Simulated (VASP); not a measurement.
# SnO2 (Pnnm) in VASP: a series of runs, part 2 of 2

VASP 6.6.1. Earlier steps stand in the parts before.

## (3) Single point, PBE (11.57 Å³/atom)

INCAR

```
SYSTEM = SnO2
PREC = Accurate
ENCUT = 520
EDIFF = 1E-6
ISMEAR = 0
SIGMA = 0.05
LREAL = .False.
LASPH = .True.
NELM = 80
ALGO = Normal
ISIF = 2
LWAVE = .False.
LCHARG = .False.
GGA = PE
NBANDS = 35
```

KPOINTS

```
regular mesh
0
Gamma
  6 6 10
  0 0 0
```

POSCAR

```
SnO2
1.0
    4.6125809462      0.0000000000      0.0000000000
    0.0000000000      4.6125940010      0.0000000000
    0.0000000000      0.0000000000      3.2634010194
Sn O
2 4
Direct
    0.5000000000      0.5000000000      0.5000000000
    0.0000000000      0.0000000000      0.0000000000
    0.2932525055      0.3202884163      0.0000000000
    0.7932525055      0.1797115837      0.5000000000
    0.2067474945      0.8202884163      0.5000000000
    0.7067474945      0.6797115837      0.0000000000
```

Potentials or basis: VASP PAW PBE potentials, release 64 (Sn_d, O).

Command:

```console
> cat potpaw_PBE.64/Sn_d/POTCAR potpaw_PBE.64/O/POTCAR > POTCAR
> mpirun -np 1 vasp_std > vasp.out
```

OUTCAR:

```text
SYSTEM = SnO2
   PREC = Accurate
   ENCUT = 520
   EDIFF = 1E-6
   ISMEAR = 0
   LREAL = .False.
   LASPH = .True.
   NELM = 80
   ISIF = 2
   GGA = PE

 ion  position               nearest neighbor table
   1  0.500  0.500  0.500-   4 2.00   5 2.00   3 2.06   6 2.06   3 2.06   6 2.06   2 3.65   2 3.65
                             2 3.65   2 3.65   2 3.65   2 3.65   2 3.65   2 3.65
   2  0.000  0.000  0.000-   3 2.00   6 2.00   5 2.06   4 2.06   4 2.06   5 2.06   1 3.65   1 3.65
                             1 3.65   1 3.65   1 3.65   1 3.65   1 3.65   1 3.65
   3  0.293  0.320  0.000-   2 2.00   1 2.06   1 2.06
   4  0.793  0.180  0.500-   1 2.00   2 2.06   2 2.06
   5  0.207  0.820  0.500-   1 2.00   2 2.06   2 2.06
   6  0.707  0.680  0.000-   2 2.00   1 2.06   1 2.06

  LATTYP: Found a simple tetragonal cell.
 ALAT       =     4.6125809462
 C/A-ratio  =     0.7075000000

  Lattice vectors:

 A1 = (   4.6125809462,   0.0000000000,   0.0000000000)
 A2 = (   0.0000000000,   4.6125940010,   0.0000000000)
 A3 = (   0.0000000000,   0.0000000000,   3.2634010194)

Analysis of symmetry for initial positions (statically):
=====================================================================
 Subroutine PRICEL returns:
 Original cell was already a primitive cell.

 Routine SETGRP: Setting up the symmetry group for a
 simple tetragonal supercell.

 Subroutine GETGRP returns: Found  8 space group operations
 (whereof  4 operations were pure point group operations)
 out of a pool of 16 trial point group operations.

The static configuration has the point symmetry C_2h.
 The point group associated with its full space group is D_2h.

Analysis of symmetry for dynamics (positions and initial velocities):
=====================================================================
 Subroutine PRICEL returns:
 Original cell was already a primitive cell.

 Routine SETGRP: Setting up the symmetry group for a
 simple tetragonal supercell.

 Subroutine GETGRP returns: Found  8 space group operations
 (whereof  4 operations were pure point group operations)
 out of a pool of 16 trial point group operations.

The dynamic configuration has the point symmetry C_2h.
 The point group associated with its full space group is D_2h.

 Subroutine INISYM returns: Found  8 space group operations
 (whereof  4 operations are pure point group operations),
 and found     1 'primitive' translations

----------------------------------------------------------------------------------------

                                     Primitive cell

  volume of cell :      69.4320

  direct lattice vectors                    reciprocal lattice vectors
     4.612580946  0.000000000  0.000000000     0.216798363  0.000000000  0.000000000
     0.000000000  4.612594001  0.000000000     0.000000000  0.216797750  0.000000000
     0.000000000  0.000000000  3.263401019     0.000000000  0.000000000  0.306428782

  length of vectors
     4.612580946  4.612594001  3.263401019     0.216798363  0.216797750  0.306428782

  position of ions in fractional coordinates (direct lattice)
     0.500000000  0.500000000  0.500000000
     0.000000000  0.000000000  0.000000000
[... 41 lines left out ...]
            Coordinates               Weight
  0.000000  0.000000  0.000000      1.000000
  0.166667  0.000000  0.000000      2.000000
  0.000000  0.166667  0.000000      2.000000
  0.333333  0.000000  0.000000      2.000000
  0.000000  0.333333  0.000000      2.000000
  0.500000  0.000000  0.000000      1.000000
[... 16 lines left out ...]
  0.000000  0.500000  0.100000      2.000000
  0.166667  0.166667  0.100000      8.000000
 [... further k-points ...]
   k-points           NKPTS =     96   k-points in BZ     NKDIM =     96   number of bands    NBANDS=     35
   number of dos      NEDOS =    301   number of ions     NIONS =      6
   total plane-waves  NPLWV =  31104
   dimension x,y,z NGX =    36 NGY =   36 NGZ =   24
   dimension x,y,z NGXF=    72 NGYF=   72 NGZF=   48
   ions per type =               2   4
   NGX,Y,Z   is equivalent  to a cutoff of  12.98, 12.98, 12.23 a.u.
   NGXF,Y,Z  is equivalent  to a cutoff of  25.95, 25.95, 24.45 a.u.
 SYSTEM =  SnO2
   PREC   = accura    normal or accurate (medium, high low for compatibility)
   ISTART =      0    job   : 0-new  1-cont  2-samecut
   ICHARG =      2    charge: 1-file 2-atom 10-const
   ISPIN  =      1    spin polarized calculation?
   LNONCOLLINEAR =      F non collinear calculations
   LSORBIT =      F    spin-orbit coupling
   LASPH  =      T    aspherical Exc in radial PAW
   ENCUT  =  520.0 eV  38.22 Ry    6.18 a.u.   8.58  8.58  6.07*2*pi/ulx,y,z
   NELM   =     80;   NELMIN=  2; NELMDL= -5     # of ELM steps
   EDIFF  = 0.1E-05   stopping-criterion for ELM
   LREAL  =      F    real-space projection
   EDIFFG = 0.1E-04   stopping-criterion for IOM
   NSW    =      0    number of steps for IOM
   IBRION =     -1    ionic relax: 0-MD 1-quasi-New 2-CG
   NFREE  =      0    steps in history (QN), initial steepest desc. (CG)
   ISIF   =      2    stress and relaxation
   ISYM   =      2    0-nonsym 1-usesym 2-fastsym
   POTIM  = 0.5000    time-step for ionic-motion
   TEBEG  =    0.0;   TEEND  =   0.0 temperature during run
   PSTRESS=    0.0 pullay stress
   NELECT =      52.0000    total number of electrons
   NUPDOWN=      -1.0000    fix difference up-down
   EMIN   =  10.00;   EMAX   =-10.00  energy-range for DOS
   EFERMI =   0.00;   METHOD = LEGACY
   ISMEAR =     0;   SIGMA  =   0.05  broadening in eV -4-tet -1-fermi 0-gaus
   EFERMI_NEDOS =   21; number of points for ismear=-14 and -15
   IALGO  =     38    algorithm
   IMIX   =      4    mixing-type and parameters
     AMIX     =   0.40;   BMIX     =  1.00
     AMIX_MAG =   1.60;   BMIX_MAG =  1.00
  volume/ion in A,a.u.               =      11.57        78.09
  Fermi-wavevector in a.u.,A,eV,Ry     =   1.486698  2.809452 30.072557  2.210271
  Thomas-Fermi vector in A             =   2.599952
   LORBIT       =      0    0 simple, 1 ext, 2 COOP (PROOUT), +10 PAW based schemes
   GGA     = PE    functional components
   LHFCALC =     F    Hartree Fock is set to
   AEXX    =    0.0000 exact exchange contribution
   IVDW    =     0    specifies the selected vdW correction
   LEPSILON=     F    determine dielectric tensor
   LRPA    =     F    only Hartree local field effects (RPA)
 non-spin polarized calculation
 Gauss-broadening in eV      SIGMA  =   0.05
  energy-cutoff  :      520.00
  volume of cell :       69.43
 maximum number of plane-waves:      1904
 NGX is ok and might be reduce to    36

 number of electron      52.0000022 magnetization

 Free energy of the ion-electron system (eV)
  ---------------------------------------------------
  ext. energy  EPLUGINS =         0.00000000
  ---------------------------------------------------
  free energy    TOTEN  =       -36.94471126 eV

  energy without entropy =      -36.94471126  energy(sigma->0) =      -36.94471126

 E-fermi :   6.6892     XC(G=0): -11.4455

 val. band max:        6.4503890744   @ k =   0.0000   0.0000   0.0000
 cond. band min:       7.9703859084   @ k =   0.0000   0.0000   0.0000
 fundamental gap:      1.5199968339
 Fermi energy:         6.6892194518

 k-point     1 :       0.0000    0.0000    0.0000
  band No.  band energies     occupation
      1     -14.6161      2.00000
      2     -13.6766      2.00000
      3     -13.4934      2.00000
      4     -13.4790      2.00000
      5     -13.4563      2.00000
      6     -13.4497      2.00000
[... 901 lines left out ...]
     34      19.0614      0.00000
     35      19.5147      0.00000

 [... further k-points ...]

------------------------ aborting loop because EDIFF is reached ----------------------------------------

  FORCE on cell =-STRESS in cart. coord.  units (eV):
  Direction    XX          YY          ZZ          XY          YZ          ZX
  --------------------------------------------------------------------------------------
  -------------------------------------------------------------------------------------
  Total        8.0981611      8.4451458      5.1575687     -0.0000000      0.0000000      0.0000000
  in kB      186.8690241    194.8758674    119.0134181     -0.0000000      0.0000000      0.0000000
  external PRESSURE =     166.9194365 kB  Pullay stress =       0.0000000 kB

 VOLUME and BASIS-vectors are now :
 -----------------------------------------------------------------------------
  energy-cutoff  :      520.00
  volume of cell :       69.43
      direct lattice vectors                 reciprocal lattice vectors
     4.612580946  0.000000000  0.000000000     0.216798363  0.000000000  0.000000000
     0.000000000  4.612594001  0.000000000     0.000000000  0.216797750  0.000000000
     0.000000000  0.000000000  3.263401019     0.000000000  0.000000000  0.306428782

 POSITION                                       TOTAL-FORCE (eV/Angst)
 -----------------------------------------------------------------------------------
      2.30629      2.30630      1.63170         0.000000     -0.000000      0.000000
      0.00000      0.00000      0.00000         0.000000     -0.000000      0.000000
      1.35265      1.47736      0.00000        -0.006239      0.003092      0.000000
      3.65894      0.82894      1.63170        -0.006239     -0.003092      0.000000
      0.95364      3.78366      1.63170         0.006239      0.003092      0.000000
      3.25993      3.13523      0.00000         0.006239     -0.003092     -0.000000
 -----------------------------------------------------------------------------------
    total drift:                                0.000000      0.000000      0.000000

  FREE ENERGIE OF THE ION-ELECTRON SYSTEM (eV)
  ---------------------------------------------------
  free  energy   TOTEN  =       -36.9447112603 eV

  energy  without entropy=      -36.9447112603  energy(sigma->0) =      -36.94471126
```

Wall time 4.5 min (1 thread of Oxide Virtual Turin-like, shared host); peak memory 0.27 GiB.

What came out:

```yaml
Free_energy: -36.9447 eV
Pressure: 16.7 GPa
Largest_force: 0.007 eV/Å
Band_gap_on_the_k_mesh: 1.52 eV
```

Forces on the atoms (eV/Å):
```
Sn   0.000  0.000  0.000
Sn   0.000  0.000  0.000
O   -0.006  0.003  0.000
O   -0.006 -0.003  0.000
O    0.006  0.003  0.000
O    0.006 -0.003  0.000
```

Caveat: the stress differs along the axes, from 12 to 19 GPa; spin-orbit coupling is left out, which moves the levels of the heavy elements.
